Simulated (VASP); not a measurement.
# Y in VASP: notebook

The runs below take Y through single point, with PBEsol.

Everything below comes from runs of VASP 6.6.1. Logs are shortened: lines on timing, memory, paths and dates and some standing lists are left out, and cuts for length are marked.

## Step 1: The cell of the first run

Symmetry: P6_3/mmc, No. 194, hexagonal system. Conventional cell: a = 3.672 Å, b = 3.672 Å, c = 5.769 Å, α = 90.00°, β = 90.00°, γ = 120.00°. Within 4.7 Å of Y (site symmetry -6m2) lie 12 Y at 3.58 to 3.67 Å.

## Step 2: Single point, PBEsol

INCAR reads:

```
SYSTEM = Y
  ALGO = Normal
  EDIFF = 1E-6
  ENCUT = 520
  GGA = PS
  ISIF = 2
  ISMEAR = -1
  LASPH = .TRUE.
  LCHARG = .TRUE.
  LELF = .TRUE.
  LREAL = .FALSE.
  LVHAR = .TRUE.
  LWAVE = .FALSE.
  NBANDS = 18
  NELM = 80
  PREC = Accurate
  SIGMA = 0.05
```

KPOINTS reads:

```
k-points
0
G
  8 8 5
  0 0 0
```

POSCAR reads:

```
Y
1.0
    3.6715556708      0.0000000000      0.0000000000
   -1.8357778354      3.1796604824      0.0000000000
    0.0000000000      0.0000000000      5.7685520994
Y
2
Direct
    0.6666666667      0.3333333333      0.7500000000
    0.3333333333      0.6666666667      0.2500000000
```

Potentials or basis: VASP PAW PBE potentials, release 64 (Y_sv).

Launch:

```console
$ cat potpaw_PBE.64/Y_sv/POTCAR > POTCAR
$ mpirun -np 1 vasp_std > vasp.out
```

OUTCAR:

```text
SYSTEM = Y
   EDIFF = 1E-6
   ENCUT = 520
   GGA = PS
   ISIF = 2
   ISMEAR = -1
   LASPH = .TRUE.
   LREAL = .FALSE.
   NELM = 80
   PREC = Accurate

 ion  position               nearest neighbor table
   1  0.667  0.333  0.750-   2 3.58   2 3.58   2 3.58   2 3.58   2 3.58   2 3.58
   2  0.333  0.667  0.250-   1 3.58   1 3.58   1 3.58   1 3.58   1 3.58   1 3.58

  LATTYP: Found a hexagonal cell.
 ALAT       =     3.6715556708
 C/A-ratio  =     1.5711465702

  Lattice vectors:

 A1 = (   3.6715556708,   0.0000000000,   0.0000000000)
 A2 = (  -1.8357778354,   3.1796604824,   0.0000000000)
 A3 = (   0.0000000000,   0.0000000000,   5.7685520994)

Analysis of symmetry for initial positions (statically):
=====================================================================
 Subroutine PRICEL returns:
 Original cell was already a primitive cell.

 Routine SETGRP: Setting up the symmetry group for a
 hexagonal supercell.

 Subroutine GETGRP returns: Found 24 space group operations
 (whereof 12 operations were pure point group operations)
 out of a pool of 24 trial point group operations.

The static configuration has the point symmetry D_3d.
 The point group associated with its full space group is D_6h.

Analysis of symmetry for dynamics (positions and initial velocities):
=====================================================================
 Subroutine PRICEL returns:
 Original cell was already a primitive cell.

 Routine SETGRP: Setting up the symmetry group for a
 hexagonal supercell.

 Subroutine GETGRP returns: Found 24 space group operations
 (whereof 12 operations were pure point group operations)
 out of a pool of 24 trial point group operations.

The dynamic configuration has the point symmetry D_3d.
 The point group associated with its full space group is D_6h.

 Subroutine INISYM returns: Found 24 space group operations
 (whereof 12 operations are pure point group operations),
 and found     1 'primitive' translations

----------------------------------------------------------------------------------------

                                     Primitive cell

  volume of cell :      67.3438

  direct lattice vectors                    reciprocal lattice vectors
     3.671555671  0.000000000  0.000000000     0.272364112  0.157249493  0.000000000
    -1.835777835  3.179660482  0.000000000     0.000000000  0.314498987  0.000000000
     0.000000000  0.000000000  5.768552099     0.000000000  0.000000000  0.173353726

  length of vectors
     3.671555671  3.671555671  5.768552099     0.314498987  0.314498987  0.173353726

  position of ions in fractional coordinates (direct lattice)
     0.666666667  0.333333333  0.750000000
     0.333333333  0.666666667  0.250000000

  ion indices of the primitive-cell ions
   primitive index   ion index
                 1           1
                 2           2

----------------------------------------------------------------------------------------

 KPOINTS: k-points

Automatic generation of k-mesh.
 Grid dimensions read from file:
 generate k-points for:    8    8    5

 Generating k-lattice:

  Cartesian coordinates                     Fractional coordinates (reciprocal lattice)
     0.034045514  0.019656187  0.000000000     0.125000000 -0.000000000  0.000000000
     0.000000000  0.039312373  0.000000000     0.000000000  0.125000000  0.000000000
     0.000000000  0.000000000  0.034670745     0.000000000  0.000000000  0.200000000

  Length of vectors
     0.039312373  0.039312373  0.034670745

  Shift w.r.t. Gamma in fractional coordinates (k-lattice)
     0.000000000  0.000000000  0.000000000

 Subroutine IBZKPT returns following result:
 ===========================================

 Found     30 irreducible k-points:

 Following reciprocal coordinates:
            Coordinates               Weight
  0.000000  0.000000  0.000000      1.000000
  0.125000  0.000000  0.000000      6.000000
  0.250000  0.000000  0.000000      6.000000
  0.375000  0.000000  0.000000      6.000000
  0.500000  0.000000  0.000000      3.000000
  0.125000  0.125000  0.000000      6.000000
[... 16 lines left out ...]
  0.250000  0.000000  0.400000     12.000000
  0.375000  0.000000  0.400000     12.000000
 [... further k-points ...]
   k-points           NKPTS =     30   k-points in BZ     NKDIM =     30   number of bands    NBANDS=     18
   number of dos      NEDOS =    301   number of ions     NIONS =      2
   total plane-waves  NPLWV =  37632
   dimension x,y,z NGX =    28 NGY =   28 NGZ =   48
   dimension x,y,z NGXF=    56 NGYF=   56 NGZF=   96
   ions per type =               2
   NGX,Y,Z   is equivalent  to a cutoff of  12.68, 12.68, 13.83 a.u.
   NGXF,Y,Z  is equivalent  to a cutoff of  25.36, 25.36, 27.67 a.u.
 SYSTEM =  Y
   PREC   = accura    normal or accurate (medium, high low for compatibility)
   ISTART =      0    job   : 0-new  1-cont  2-samecut
   ICHARG =      2    charge: 1-file 2-atom 10-const
   ISPIN  =      1    spin polarized calculation?
   LNONCOLLINEAR =      F non collinear calculations
   LSORBIT =      F    spin-orbit coupling
   LASPH  =      T    aspherical Exc in radial PAW
   ENCUT  =  520.0 eV  38.22 Ry    6.18 a.u.   6.83  6.83 10.73*2*pi/ulx,y,z
   NELM   =     80;   NELMIN=  2; NELMDL= -5     # of ELM steps
   EDIFF  = 0.1E-05   stopping-criterion for ELM
   LREAL  =      F    real-space projection
   EDIFFG = 0.1E-04   stopping-criterion for IOM
   NSW    =      0    number of steps for IOM
   IBRION =     -1    ionic relax: 0-MD 1-quasi-New 2-CG
   NFREE  =      0    steps in history (QN), initial steepest desc. (CG)
   ISIF   =      2    stress and relaxation
   ISYM   =      2    0-nonsym 1-usesym 2-fastsym
   POTIM  = 0.5000    time-step for ionic-motion
   TEBEG  =    0.0;   TEEND  =   0.0 temperature during run
   PSTRESS=    0.0 pullay stress
   NELECT =      22.0000    total number of electrons
   NUPDOWN=      -1.0000    fix difference up-down
   EMIN   =  10.00;   EMAX   =-10.00  energy-range for DOS
   EFERMI =   0.00;   METHOD = LEGACY
   ISMEAR =    -1;   SIGMA  =   0.05  broadening in eV -4-tet -1-fermi 0-gaus
   EFERMI_NEDOS =   21; number of points for ismear=-14 and -15
   IALGO  =     38    algorithm
   IMIX   =      4    mixing-type and parameters
     AMIX     =   0.40;   BMIX     =  1.00
     AMIX_MAG =   1.60;   BMIX_MAG =  1.00
  volume/ion in A,a.u.               =      33.67       227.23
  Fermi-wavevector in a.u.,A,eV,Ry     =   1.127500  2.130666 17.296487  1.271256
  Thomas-Fermi vector in A             =   2.264186
   LORBIT       =      0    0 simple, 1 ext, 2 COOP (PROOUT), +10 PAW based schemes
   GGA     = PS    functional components
   LHFCALC =     F    Hartree Fock is set to
   AEXX    =    0.0000 exact exchange contribution
   IVDW    =     0    specifies the selected vdW correction
   LEPSILON=     F    determine dielectric tensor
   LRPA    =     F    only Hartree local field effects (RPA)
 non-spin polarized calculation
  energy-cutoff  :      520.00
  volume of cell :       67.34
 maximum number of plane-waves:      1834
 NGX is ok and might be reduce to    28

 number of electron      22.0000001 magnetization

 Free energy of the ion-electron system (eV)
  ---------------------------------------------------
  ext. energy  EPLUGINS =         0.00000000
  ---------------------------------------------------
  free energy    TOTEN  =       -13.60026883 eV

  energy without entropy =      -13.55962136  energy(sigma->0) =      -13.57994509

 E-fermi :   2.7582     XC(G=0):  -9.4369

 val. band max:        2.7348188108   @ k =   0.3750   0.2500   0.4000
 cond. band min:       2.7591025996   @ k =   0.2500   0.1250   0.0000
 fundamental gap:      0.0242837888
 Fermi energy:         2.7582174865

 k-point     1 :       0.0000    0.0000    0.0000
  band No.  band energies     occupation
      1     -39.8936      2.00000
      2     -39.8275      2.00000
      3     -20.1605      2.00000
      4     -19.7215      2.00000
      5     -19.7215      2.00000
      6     -19.6385      2.00000
[... 10 lines left out ...]
     17       5.4959      0.00000
     18       5.4959      0.00000

 k-point     2 :       0.1250    0.0000    0.0000
  band No.  band energies     occupation
      1     -39.8867      2.00000
      2     -39.8251      2.00000
      3     -20.1351      2.00000
      4     -19.7723      2.00000
      5     -19.7386      2.00000
      6     -19.6916      2.00000
[... 10 lines left out ...]
     17       5.2192      0.00000
     18       5.3480      0.00000

 k-point     3 :       0.2500    0.0000    0.0000
  band No.  band energies     occupation
      1     -39.8693      2.00000
      2     -39.8201      2.00000
      3     -20.0667      2.00000
      4     -19.8956      2.00000
      5     -19.8142      2.00000
      6     -19.7778      2.00000
[... 10 lines left out ...]
     17       5.8868      0.00000
     18       6.1336      0.00000

 k-point     4 :       0.3750    0.0000    0.0000
  band No.  band energies     occupation
      1     -39.8496      2.00000
      2     -39.8173      2.00000
      3     -20.0195      2.00000
      4     -19.9792      2.00000
      5     -19.9300      2.00000
      6     -19.8150      2.00000
[... 10 lines left out ...]
     17       6.9211      0.00000
     18       7.1916      0.00000

 k-point     5 :       0.5000    0.0000    0.0000
  band No.  band energies     occupation
      1     -39.8396      2.00000
      2     -39.8179      2.00000
      3     -20.0707      2.00000
      4     -19.9763      2.00000
      5     -19.9275      2.00000
      6     -19.8300      2.00000
[... 10 lines left out ...]
     17       8.0049      0.00000
     18       8.1354      0.00000

 k-point     6 :       0.1250    0.1250    0.0000
  band No.  band energies     occupation
      1     -39.8745      2.00000
      2     -39.8214      2.00000
      3     -20.0881      2.00000
      4     -19.8424      2.00000
      5     -19.8135      2.00000
      6     -19.7383      2.00000
[... 10 lines left out ...]
     17       5.4979      0.00000
     18       6.0165      0.00000

 k-point     7 :       0.2500    0.1250    0.0000
  band No.  band energies     occupation
      1     -39.8558      2.00000
      2     -39.8177      2.00000
      3     -20.0084      2.00000
      4     -19.9564      2.00000
      5     -19.9045      2.00000
      6     -19.8003      2.00000
[... 10 lines left out ...]
     17       6.5031      0.00000
     18       7.0874      0.00000

 k-point     8 :       0.3750    0.1250    0.0000
  band No.  band energies     occupation
      1     -39.8397      2.00000
      2     -39.8179      2.00000
      3     -20.0436      2.00000
      4     -19.9554      2.00000
      5     -19.9284      2.00000
      6     -19.8498      2.00000
[... 10 lines left out ...]
     17       7.4726      0.00000
     18       7.9350      0.00000
[... 229 lines left out ...]
     17       7.0843      0.00000
     18       7.6724      0.00000

 k-point    20 :       0.3750    0.2500    0.2000
  band No.  band energies     occupation
      1     -39.8291      2.00000
      2     -39.8218      2.00000
      3     -20.0344      2.00000
      4     -19.9823      2.00000
      5     -19.9466      2.00000
      6     -19.8256      2.00000
[... 10 lines left out ...]
     17       7.1748      0.00000
     18       7.6513      0.00000

 k-point    21 :       0.0000    0.0000    0.4000
  band No.  band energies     occupation
      1     -39.8709      2.00000
      2     -39.8504      2.00000
      3     -19.9762      2.00000
      4     -19.8054      2.00000
      5     -19.6930      2.00000
      6     -19.6930      2.00000
[... 10 lines left out ...]
     17       6.6284      0.00000
     18       6.6284      0.00000

 k-point    22 :       0.1250    0.0000    0.4000
  band No.  band energies     occupation
      1     -39.8655      2.00000
      2     -39.8465      2.00000
      3     -19.9780      2.00000
      4     -19.8357      2.00000
      5     -19.7283      2.00000
      6     -19.7066      2.00000
[... 10 lines left out ...]
     17       6.5351      0.00000
     18       6.6066      0.00000

 k-point    23 :       0.2500    0.0000    0.4000
  band No.  band energies     occupation
      1     -39.8523      2.00000
      2     -39.8371      2.00000
      3     -20.0095      2.00000
      4     -19.9345      2.00000
      5     -19.7824      2.00000
      6     -19.7387      2.00000
[... 10 lines left out ...]
     17       6.5999      0.00000
     18       6.7064      0.00000

 k-point    24 :       0.3750    0.0000    0.4000
  band No.  band energies     occupation
      1     -39.8384      2.00000
      2     -39.8285      2.00000
      3     -20.0840      2.00000
      4     -20.0437      2.00000
      5     -19.7873      2.00000
      6     -19.7701      2.00000
[... 10 lines left out ...]
     17       7.1406      0.00000
     18       7.2699      0.00000

 [... further k-points ...]

------------------------ aborting loop because EDIFF is reached ----------------------------------------

  FORCE on cell =-STRESS in cart. coord.  units (eV):
  Direction    XX          YY          ZZ          XY          YZ          ZX
  --------------------------------------------------------------------------------------
  -------------------------------------------------------------------------------------
  Total       -1.1181196     -1.1181196     -1.3152263      0.0000000      0.0000000      0.0000000
  in kB      -26.6011951    -26.6011951    -31.2905628      0.0000000      0.0000000      0.0000000
  external PRESSURE =     -28.1643177 kB  Pullay stress =       0.0000000 kB

 VOLUME and BASIS-vectors are now :
 -----------------------------------------------------------------------------
  energy-cutoff  :      520.00
  volume of cell :       67.34
      direct lattice vectors                 reciprocal lattice vectors
     3.671555671  0.000000000  0.000000000     0.272364112  0.157249493  0.000000000
    -1.835777835  3.179660482  0.000000000     0.000000000  0.314498987  0.000000000
     0.000000000  0.000000000  5.768552099     0.000000000  0.000000000  0.173353726

 POSITION                                       TOTAL-FORCE (eV/Angst)
 -----------------------------------------------------------------------------------
      1.83578      1.05989      4.32641         0.000000      0.000000      0.000000
     -0.00000      2.11977      1.44214        -0.000000     -0.000000      0.000000
 -----------------------------------------------------------------------------------
    total drift:                               -0.000000      0.000000     -0.000000

  FREE ENERGIE OF THE ION-ELECTRON SYSTEM (eV)
  ---------------------------------------------------
  free  energy   TOTEN  =       -13.6002688266 eV

  energy  without entropy=      -13.5596213598  energy(sigma->0) =      -13.57994509
```

It took 27 s on 1 thread of Intel Xeon Platinum 8488C (Sapphire Rapids), shared host; peak memory 0.21 GiB.

What came out:

```
Free energy            : -13.6003 eV
Pressure               : -2.8 GPa
Band gap on the k mesh : zero (bands 11 and 12 overlap by 1.28 eV)
```

Stress tensor (GPa, compression positive):
```
-2.66  0.00  0.00
 0.00 -2.66  0.00
 0.00  0.00 -3.13
```

Levels at points of the mesh, in eV from the Fermi level:
```
           k point  band 8  band 9  band 10  band 11  band 12  band 13  band 14  band 15
(0.00, 0.00, 0.00)  -22.37   -4.65    -1.83     0.83     1.73     1.73     2.01     2.31
(0.50, 0.00, 0.00)  -22.45   -1.67    -1.14    -0.77    -0.12     1.36     1.46     2.01
```

Caveat: the PAW data sets were made with another functional, which shifts forces and pressure a little.

## Step 3: Single point, PBEsol (atoms moved at random)

INCAR reads:

```
SYSTEM = Y
PREC = Accurate
ENCUT = 520
EDIFF = 1E-7
ISMEAR = -1
SIGMA = 0.05
LREAL = .False.
LASPH = .True.
NELM = 60
ALGO = Fast
ISIF = 2
LWAVE = .False.
LCHARG = .False.
GGA = PS
NBANDS = 18
```

KPOINTS reads:

```
regular mesh
0
Gamma
  8 8 5
  0 0 0
```

POSCAR reads:

```
Y
1.0
    3.6474000000      0.0000000000      0.0000000000
   -1.8237000000      3.1587410578      0.0000000000
    0.0000000000      0.0000000000      5.7306000000
Y
2
Direct
    0.6700770000      0.3217800000      0.7512290000
    0.3305060000      0.6741340000      0.2556330000
```

Potentials or basis: VASP PAW PBE potentials, release 64 (Y_sv).

Launch:

```console
$ cat potpaw_PBE.64/Y_sv/POTCAR > POTCAR
$ mpirun -np 1 vasp_std > vasp.out
```

Wall time 3.4 min (1 thread of Intel Xeon Platinum 8488C (Sapphire Rapids), shared host); peak memory 0.33 GiB.

The run converged. Its results:

| Property | Result |
| --- | --- |
| Free energy | -13.6160 eV |
| Pressure | -2.1 GPa |
| Largest force | 0.117 eV/Å |
| Band gap on the k mesh | zero (bands 11 and 12 overlap by 1.32 eV) |

Forces on the atoms (eV/Å):
```
Y   -0.059  0.066  0.076
Y    0.059 -0.066 -0.076
```

Stress tensor (GPa, compression positive):
```
-2.17  0.17 -0.02
 0.17 -1.83  0.02
-0.02  0.02 -2.39
```

Levels at points of the mesh, in eV from the Fermi level:
| k point | band 9 | band 10 | band 11 | band 12 | band 13 | band 14 |
| --- | --- | --- | --- | --- | --- | --- |
| (0.00, 0.00, 0.00) | -4.68 | -1.86 | 0.89 | 1.71 | 1.78 | 1.99 |
| (0.50, 0.00, 0.00) | -1.65 | -1.17 | -0.78 | -0.09 | 1.34 | 1.49 |
| (0.00, 0.50, 0.00) | -1.62 | -1.18 | -0.73 | -0.09 | 1.25 | 1.50 |
| (0.50, 0.50, 0.00) | -1.73 | -1.16 | -0.88 | -0.08 | 1.44 | 1.58 |

Caveat: the cell differs from its parent crystal (atoms moved at random); the PAW data sets were made with another functional, which shifts forces and pressure a little.

The gap in the log of VASP goes by the Fermi energy; the results here count the filled bands.